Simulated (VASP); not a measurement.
Runs of VASP 6.6.1 on TmZnS3. The structure is that of space group Pm-3m (No. 221), or close to it. The cells are those of the table. The cell was built from a structure type or drawn by symmetry, and may not be a known phase.

```tsv
task	cell	k mesh	gap on the mesh (eV)	pressure (GPa)
single point	a = 4.643 Å, 5 atoms	4 × 4 × 4	none	4.3
single point	a = 4.928 Å, 5 atoms	4 × 4 × 4	none	-6.4
relaxation of cell and atoms	relaxed from a = 4.643 Å, 5 atoms	8 × 8 × 8	none	0.0
single point	a = 4.638 Å, 5 atoms	8 × 8 × 8	none	(a)
```

Alike in all rows: level PBE; potentials or basis VASP PAW PBE potentials, release 64 (Tm, Zn, S); no spin polarisation; cutoff (eV) 600; smearing gaussian 0.1 eV.

Fill in the values left out.

(a) 3.1.

Caveats: spin-orbit coupling is left out, which moves the levels of the heavy elements; the run has no spin polarisation; semilocal functionals describe open f shells poorly, which spoils levels, moments and volumes; the cell stands under pressure (at least some runs); the cell stands under tension (at least some runs).

A k mesh can miss the band edges, and the runs leave out spin-orbit coupling on Tm.

A gap of «none» marks levels without a gap at the run's occupations.

Wall time of the runs with 5 atoms in the input: PBE single point (3 runs), 2.2 to 5.2 min each; PBE cell relaxation, 21 min. They ran on one MPI rank of AMD EPYC 9R45 (Zen 5). Launch command: `mpirun -np 1 vasp_std > vasp.out`. This isn't a like-for-like benchmark. The hosts were shared with other jobs.
